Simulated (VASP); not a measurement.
A run of VASP 6.6.1:

The input POSCAR:

```
CeO2
1.0
    0.0000000000      2.7004365080      2.7004365080
    2.7004365080      0.0000000000      2.7004365080
    2.7004365080      2.7004365080      0.0000000000
Ce O
1 2
Direct
    0.0000000000      0.0000000000      0.0000000000
    0.2500000000      0.2500000000      0.2500000000
    0.7500000000      0.7500000000      0.7500000000
```

Contents of INCAR.step1:

```
PREC = Accurate ; ENCUT = 520
ISMEAR = 0 ; SIGMA = 0.05
LREAL = False ; LASPH = True
NELM = 60 ; NBANDS = 19
GGA = PE ; ALGO = Normal
EDIFF = 1E-4 ; LWAVE = True
LCHARG = False
```

The input INCAR.step2:

```
PREC = Accurate ; ENCUT = 520
EDIFF = 1E-6 ; ISMEAR = 0
SIGMA = 0.05 ; LREAL = False
LASPH = True ; NELM = 60
ALGO = Normal ; ISIF = 2
LWAVE = False ; LCHARG = False
METAGGA = R2SCAN ; LMIXTAU = True
NBANDS = 19 ; ISTART = 1
```

The input KPOINTS:

```
regular mesh
0
Gamma
  8 8 8
```

Potentials or basis: VASP PAW PBE potentials, release 64 (Ce, O).

Run with:

```sh
$ cat potpaw_PBE.64/Ce/POTCAR potpaw_PBE.64/O/POTCAR > POTCAR
$ cp INCAR.step1 INCAR
$ mpirun -np 1 vasp_std > vasp.out
$ cp INCAR.step2 INCAR
$ mpirun -np 1 vasp_std > vasp.out
```

Hardware: 1 thread of AMD EPYC 9R45 96-Core Processor (Zen 5) (shared host).

How long does it take, and how much memory?

It took 68 s on 1 thread of AMD EPYC 9R45 96-Core Processor (Zen 5), with other jobs on the host, peak memory 0.16 GiB. Counts: k points 29.
